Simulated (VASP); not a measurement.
# Ni (P6_3/mmc) in VASP: notebook, part 2 of 2

VASP 6.6.1. Earlier steps stand in the parts before.

## (4) Single point, BLYP

INCAR

```
PREC     = Accurate       # precision mode
ENCUT    = 600            # plane-wave cutoff, eV
EDIFF    = 1E-6           # SCF threshold, eV
ISMEAR   = -1             # smearing method
SIGMA    = 0.1            # smearing width, eV
LREAL    = F              # projectors in reciprocal space
LASPH    = T              # aspherical terms in the spheres
NELM     = 120            # most SCF steps
ALGO     = Normal         # electronic algorithm
ISIF     = 2              # what is computed and relaxed
LWAVE    = F              # write WAVECAR
LCHARG   = F              # write CHGCAR
GGA      = B5             # functional
ALDAX    = 1.0          
AGGAX    = 1.0          
AGGAC    = 1.0          
ALDAC    = 0.0          
NBANDS   = 17             # bands
GGA_COMPAT= F
```

KPOINTS

```
Automatic mesh
0
Gamma
  14 14 8
```

POSCAR

```
Ni
1.0
    2.5227213103      0.0000000000      0.0000000000
   -1.2613606552      2.1847407414      0.0000000000
    0.0000000000      0.0000000000      4.1564764506
Ni
2
Direct
    0.3333333333      0.6666666667      0.2500000000
    0.6666666667      0.3333333333      0.7500000000
```

Potentials or basis: VASP PAW PBE potentials, release 64 (Ni).

Run with:

```
> cat potpaw_PBE.64/Ni/POTCAR > POTCAR
> mpirun -np 1 vasp_std > vasp.out
```

OUTCAR:

```text
PREC = Accurate
   ENCUT = 600
   EDIFF = 1E-6
   ISMEAR = -1
   LREAL = F
   LASPH = T
   NELM = 120
   ISIF = 2
   GGA = B5

 ion  position               nearest neighbor table
   1  0.333  0.667  0.250-   2 2.54   2 2.54   2 2.54   2 2.54   2 2.54   2 2.54
   2  0.667  0.333  0.750-   1 2.54   1 2.54   1 2.54   1 2.54   1 2.54   1 2.54

  LATTYP: Found a hexagonal cell.
 ALAT       =     2.5227213103
 C/A-ratio  =     1.6476161808

  Lattice vectors:

 A1 = (   2.5227213103,   0.0000000000,   0.0000000000)
 A2 = (  -1.2613606552,   2.1847407414,   0.0000000000)
 A3 = (   0.0000000000,   0.0000000000,   4.1564764506)

Analysis of symmetry for initial positions (statically):
=====================================================================
 Subroutine PRICEL returns:
 Original cell was already a primitive cell.

 Routine SETGRP: Setting up the symmetry group for a
 hexagonal supercell.

 Subroutine GETGRP returns: Found 24 space group operations
 (whereof 12 operations were pure point group operations)
 out of a pool of 24 trial point group operations.

The static configuration has the point symmetry D_3d.
 The point group associated with its full space group is D_6h.

Analysis of symmetry for dynamics (positions and initial velocities):
=====================================================================
 Subroutine PRICEL returns:
 Original cell was already a primitive cell.

 Routine SETGRP: Setting up the symmetry group for a
 hexagonal supercell.

 Subroutine GETGRP returns: Found 24 space group operations
 (whereof 12 operations were pure point group operations)
 out of a pool of 24 trial point group operations.

The dynamic configuration has the point symmetry D_3d.
 The point group associated with its full space group is D_6h.

 Subroutine INISYM returns: Found 24 space group operations
 (whereof 12 operations are pure point group operations),
 and found     1 'primitive' translations

----------------------------------------------------------------------------------------

                                     Primitive cell

  volume of cell :      22.9084

  direct lattice vectors                    reciprocal lattice vectors
     2.522721310  0.000000000  0.000000000     0.396397333  0.228860107  0.000000000
    -1.261360655  2.184740741  0.000000000     0.000000000  0.457720214  0.000000000
     0.000000000  0.000000000  4.156476451     0.000000000  0.000000000  0.240588395

  length of vectors
     2.522721310  2.522721310  4.156476451     0.457720214  0.457720214  0.240588395

  position of ions in fractional coordinates (direct lattice)
     0.333333333  0.666666667  0.250000000
     0.666666667  0.333333333  0.750000000

  ion indices of the primitive-cell ions
   primitive index   ion index
                 1           1
                 2           2

----------------------------------------------------------------------------------------

 KPOINTS: Automatic mesh

Automatic generation of k-mesh.
 Grid dimensions read from file:
 generate k-points for:   14   14    8

 Generating k-lattice:

  Cartesian coordinates                     Fractional coordinates (reciprocal lattice)
     0.028314095  0.016347151  0.000000000     0.071428571 -0.000000000  0.000000000
     0.000000000  0.032694301  0.000000000     0.000000000  0.071428571  0.000000000
     0.000000000  0.000000000  0.030073549     0.000000000  0.000000000  0.125000000

  Length of vectors
     0.032694301  0.032694301  0.030073549

  Shift w.r.t. Gamma in fractional coordinates (k-lattice)
     0.000000000  0.000000000  0.000000000

 Subroutine IBZKPT returns following result:
 ===========================================

 Found    120 irreducible k-points:

 Following reciprocal coordinates:
            Coordinates               Weight
  0.000000  0.000000  0.000000      1.000000
  0.071429 -0.000000  0.000000      6.000000
  0.142857 -0.000000  0.000000      6.000000
  0.214286 -0.000000  0.000000      6.000000
  0.285714 -0.000000  0.000000      6.000000
  0.357143 -0.000000  0.000000      6.000000
[... 16 lines left out ...]
  0.285714  0.285714  0.000000      6.000000
  0.357143  0.285714  0.000000      6.000000
 [... further k-points ...]
   k-points           NKPTS =    120   k-points in BZ     NKDIM =    120   number of bands    NBANDS=     17
   number of dos      NEDOS =    301   number of ions     NIONS =      2
   total plane-waves  NPLWV =  14400
   dimension x,y,z NGX =    20 NGY =   20 NGZ =   36
   dimension x,y,z NGXF=    40 NGYF=   40 NGZF=   72
   ions per type =               2
   NGX,Y,Z   is equivalent  to a cutoff of  13.18, 13.18, 14.40 a.u.
   NGXF,Y,Z  is equivalent  to a cutoff of  26.36, 26.36, 28.80 a.u.
 SYSTEM =  unknown system
   PREC   = accura    normal or accurate (medium, high low for compatibility)
   ISTART =      0    job   : 0-new  1-cont  2-samecut
   ICHARG =      2    charge: 1-file 2-atom 10-const
   ISPIN  =      1    spin polarized calculation?
   LNONCOLLINEAR =      F non collinear calculations
   LSORBIT =      F    spin-orbit coupling
   LASPH  =      T    aspherical Exc in radial PAW
   ENCUT  =  600.0 eV  44.10 Ry    6.64 a.u.   5.04  5.04  8.30*2*pi/ulx,y,z
   NELM   =    120;   NELMIN=  2; NELMDL= -5     # of ELM steps
   EDIFF  = 0.1E-05   stopping-criterion for ELM
   LREAL  =      F    real-space projection
   EDIFFG = 0.1E-04   stopping-criterion for IOM
   NSW    =      0    number of steps for IOM
   IBRION =     -1    ionic relax: 0-MD 1-quasi-New 2-CG
   NFREE  =      0    steps in history (QN), initial steepest desc. (CG)
   ISIF   =      2    stress and relaxation
   ISYM   =      2    0-nonsym 1-usesym 2-fastsym
   POTIM  = 0.5000    time-step for ionic-motion
   TEBEG  =    0.0;   TEEND  =   0.0 temperature during run
   PSTRESS=    0.0 pullay stress
   NELECT =      20.0000    total number of electrons
   NUPDOWN=      -1.0000    fix difference up-down
   EMIN   =  10.00;   EMAX   =-10.00  energy-range for DOS
   EFERMI =   0.00;   METHOD = LEGACY
   ISMEAR =    -1;   SIGMA  =   0.10  broadening in eV -4-tet -1-fermi 0-gaus
   EFERMI_NEDOS =   21; number of points for ismear=-14 and -15
   IALGO  =     38    algorithm
   IMIX   =      4    mixing-type and parameters
     AMIX     =   0.40;   BMIX     =  1.00
     AMIX_MAG =   1.60;   BMIX_MAG =  1.00
  volume/ion in A,a.u.               =      11.45        77.30
  Fermi-wavevector in a.u.,A,eV,Ry     =   1.564660  2.956779 33.309254  2.448161
  Thomas-Fermi vector in A             =   2.667251
   LORBIT       =      0    0 simple, 1 ext, 2 COOP (PROOUT), +10 PAW based schemes
   GGA     = B5    functional components
   LHFCALC =     F    Hartree Fock is set to
   AEXX    =    0.0000 exact exchange contribution
   IVDW    =     0    specifies the selected vdW correction
   LEPSILON=     F    determine dielectric tensor
   LRPA    =     F    only Hartree local field effects (RPA)
 non-spin polarized calculation
  energy-cutoff  :      600.00
  volume of cell :       22.91
 maximum number of plane-waves:       779
   NGX = 11   NGY = 11   NGZ = 17

 number of electron      20.0000006 magnetization

 Free energy of the ion-electron system (eV)
  ---------------------------------------------------
  ext. energy  EPLUGINS =         0.00000000
  ---------------------------------------------------
  free energy    TOTEN  =        -9.17320946 eV

  energy without entropy =       -8.97980682  energy(sigma->0) =       -9.07650814

 E-fermi :   8.9693     XC(G=0): -12.3643

 val. band max:        8.9654395980   @ k =   0.3571   0.2143   0.3750
 cond. band min:       8.9726528366   @ k =   0.4286  -0.0000   0.2500
 fundamental gap:      0.0072132386
 Fermi energy:         8.9692622176

 k-point     1 :       0.0000    0.0000    0.0000
  band No.  band energies     occupation
      1       0.6004      2.00000
      2       4.8176      2.00000
      3       7.1855      2.00000
      4       7.2745      2.00000
      5       7.2745      2.00000
      6       7.5214      2.00000
[... 9 lines left out ...]
     16      32.8097      0.00000
     17      34.0835      0.00000
[... 441 lines left out ...]
 k-point    24 :       0.3571    0.2857    0.0000
  band No.  band energies     occupation
      1       5.8496      2.00000
      2       5.9331      2.00000
      3       6.0436      2.00000
      4       6.3165      2.00000
      5       7.0086      2.00000
      6       7.0865      2.00000
[... 9 lines left out ...]
     16      22.1191      0.00000
     17      23.2065      0.00000

 [... further k-points ...]

------------------------ aborting loop because EDIFF is reached ----------------------------------------

  FORCE on cell =-STRESS in cart. coord.  units (eV):
  Direction    XX          YY          ZZ          XY          YZ          ZX
  --------------------------------------------------------------------------------------
  -------------------------------------------------------------------------------------
  Total        0.0169520      0.0169520      0.0011342     -0.0000000     -0.0000000      0.0000000
  in kB        1.1855937      1.1855937      0.0793243     -0.0000000     -0.0000000      0.0000000
  external PRESSURE =       0.8168372 kB  Pullay stress =       0.0000000 kB

 VOLUME and BASIS-vectors are now :
 -----------------------------------------------------------------------------
  energy-cutoff  :      600.00
  volume of cell :       22.91
      direct lattice vectors                 reciprocal lattice vectors
     2.522721310  0.000000000  0.000000000     0.396397333  0.228860107  0.000000000
    -1.261360655  2.184740741  0.000000000     0.000000000  0.457720214  0.000000000
     0.000000000  0.000000000  4.156476451     0.000000000  0.000000000  0.240588395

 POSITION                                       TOTAL-FORCE (eV/Angst)
 -----------------------------------------------------------------------------------
     -0.00000      1.45649      1.03912        -0.000000      0.000000      0.000000
      1.26136      0.72825      3.11736         0.000000     -0.000000      0.000000
 -----------------------------------------------------------------------------------
    total drift:                               -0.000000      0.000000     -0.000000

  FREE ENERGIE OF THE ION-ELECTRON SYSTEM (eV)
  ---------------------------------------------------
  free  energy   TOTEN  =        -9.1732094575 eV

  energy  without entropy=       -8.9798068205  energy(sigma->0) =       -9.07650814
```

Wall time 50 s (1 thread of Intel Xeon 8481C, shared host); peak memory 0.17 GiB.

What came out:

```yaml
Free_energy: -9.1732 eV
Pressure: 0.1 GPa
Band_gap_on_the_k_mesh: zero (bands 10 and 11 overlap by 0.51 eV)
```

Levels at points of the mesh, in eV from the Fermi level:
| k point | band 8 | band 9 | band 10 | band 11 | band 12 | band 13 |
| --- | --- | --- | --- | --- | --- | --- |
| (0.00, 0.00, 0.00) | -1.05 | -1.05 | -0.17 | -0.17 | 0.08 | 5.59 |
| (0.50, 0.00, 0.00) | -0.04 | -0.01 | 0.07 | 1.60 | 3.30 | 9.32 |
| (0.00, 0.00, 0.50) | -1.73 | -0.44 | -0.44 | -0.44 | -0.44 | 14.05 |
| (0.50, 0.00, 0.50) | -0.41 | 0.03 | 0.03 | 1.83 | 1.83 | 6.80 |

Caveat: the PAW data sets were made with another functional, which shifts forces and pressure a little; the run has no spin polarisation. Spin polarisation is off, so any magnetic state and its effect on volume and gap are missing.

## (5) Summary

```csv
cell,k mesh,gap on the mesh (eV),pressure (GPa)
"a = 2.523, b = 2.523, c = 4.156 Å, angles 90.0, 90.0, 120.0°, 2 atoms",16 × 16 × 9,none,0.1
"a = 2.620, b = 2.620, c = 4.316 Å, angles 90.0, 90.0, 120.0°, 2 atoms",16 × 16 × 9,none,-14.2
"a = 2.523, b = 2.523, c = 4.156 Å, angles 90.0, 90.0, 120.0°, 2 atoms",14 × 14 × 8,none,0.1
```

Alike in all rows: task single point; level BLYP; potentials or basis VASP PAW PBE potentials, release 64 (Ni); no spin polarisation; cutoff (eV) 600; smearing fermi-dirac 0.1 eV.

Caveats: the PAW data sets were made with another functional, which shifts forces and pressure a little; the run has no spin polarisation; the cell stands under tension (at least some runs).

Absolute energies hang on the potentials; compare differences alone.
